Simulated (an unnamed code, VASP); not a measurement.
**Two plane-wave programs on ZrOs**

POSCAR

```
ZrOs
1.0
    3.1173770200      0.0000000000      0.0000000000
    0.0000000000      3.1173770200      0.0000000000
    0.0000000000      0.0000000000      3.1173770200
Os Zr
1 1
Direct
    0.5000000000      0.5000000000      0.5000000000
    0.0000000000      0.0000000000      0.0000000000
```

INCAR.step1

```
SYSTEM = ZrOs
PREC = Accurate ; ENCUT = 660
ISMEAR = -1 ; SIGMA = 0.114
LREAL = .FALSE. ; LASPH = .TRUE.
NELM = 120 ; GGA = PE
ALGO = Normal ; EDIFF = 1E-5
LWAVE = .TRUE. ; LCHARG = .FALSE.
GGA_COMPAT = .FALSE. ; IBRION = 2
ISIF = 3 ; EDIFFG = -0.005
NELMIN = 4 ; NSW = 100
```

Contents of INCAR.step2:

```
SYSTEM = ZrOs
PREC = Accurate ; ENCUT = 660
EDIFF = 1E-7 ; ISMEAR = -1
SIGMA = 0.114 ; LREAL = .FALSE.
LASPH = .TRUE. ; NELM = 120
ALGO = Normal ; ISIF = 3
LWAVE = .FALSE. ; LCHARG = .FALSE.
METAGGA = R2SCAN ; LMIXTAU = .TRUE.
IBRION = 2 ; NSW = 60
EDIFFG = -0.005 ; ISTART = 1
GGA_COMPAT = .FALSE. ; NELMIN = 4
```

The input KPOINTS:

```
regular mesh
0
G
  6 6 6
  0 0 0
```

Input for the unnamed code:

```yaml
crystal:
  lattice:
    - [3.11737702, 0.0, 0.0]
    - [0.0, 3.11737702, 0.0]
    - [0.0, 0.0, 3.11737702]
  atoms:
    - { symbol: Os, position: [0.5, 0.5, 0.5] }
    - { symbol: Zr, position: [0.0, 0.0, 0.0] }
  symmetry: { tolerance: 0.0003 }
kpoints:
  mp_grid: { grid: [6, 6, 6], shift: [0, 0, 0] }
magnetization:
  spin_polarized: false
scf:
  occupations: { method: fermi_dirac, width: 0.114 }
  mixing: { algorithm: broyden, beta: 0.05 }
  lower_state_search: full
hamiltonian:
  pseudopotentials: { kind: paw }
  xc: r2scan
basis:
  ecutwfc: 500
output:
  forces: true
  stress: true
  eigenvalues: true
relax:
  max_steps: 40
  cell: {}
  f_tol: 0.005
  max_displacement: 0.05
```

Alike in both runs: task relaxation of cell and atoms; functional r2SCAN; k mesh 6 × 6 × 6; occupations fermi-dirac, width 0.114 eV; no spin polarisation.

|  | VASP | unnamed code |
| --- | --- | --- |
| version | VASP 6.6.1 | unnamed code |
| potentials or method | VASP PAW PBE potentials, release 64 (Os, Zr_sv) | PAW plane waves |
| plane-wave cutoff (eV) | 660 | 500 |
| valence electrons in the cell | 20 | 28 |

The unnamed code gave:

| Property | Result |
| --- | --- |
| gap on the k mesh at the Fermi level, each at its own relaxed structure (eV) | none |
| relaxed volume (Å³/atom) | 17.57 |
| relaxed length of the cell vector where the two differ most in proportion (Å) | 3.275 |

**Question.** What did VASP give for the same quantities?

**Answer.** gap on the k mesh at the Fermi level, each at its own relaxed structure (eV): none; relaxed volume (Å³/atom): 17.57; relaxed length of the cell vector where the two differ most in proportion (Å): 3.276.

VASP's potentials were made for PBE, not for r2SCAN. A gap of «none» marks a metal or a gap that the smearing closes. VASP's potentials hold 20 valence electrons a cell and the unnamed code's 28, so a difference there can come from the potentials and not from the codes. The unnamed code's warnings: end state compared, stability check not made.

Spin-orbit coupling is off throughout. Noted on VASP's run: the volume moved by over 15 %.

Run times:

- unnamed code: 52 s of wall time on 1 thread of an Arm Neoverse V2, started by `dft run input.yaml --threads 1 --pin off --max-ram 2560MiB --backend cpu --events-out ev --progress --plain --runs-dir out`.

Each time is that of a single run on a shared host, so it is rough. The unnamed code's time covers its whole relaxation, of 8 steps. The unnamed code was a development build.
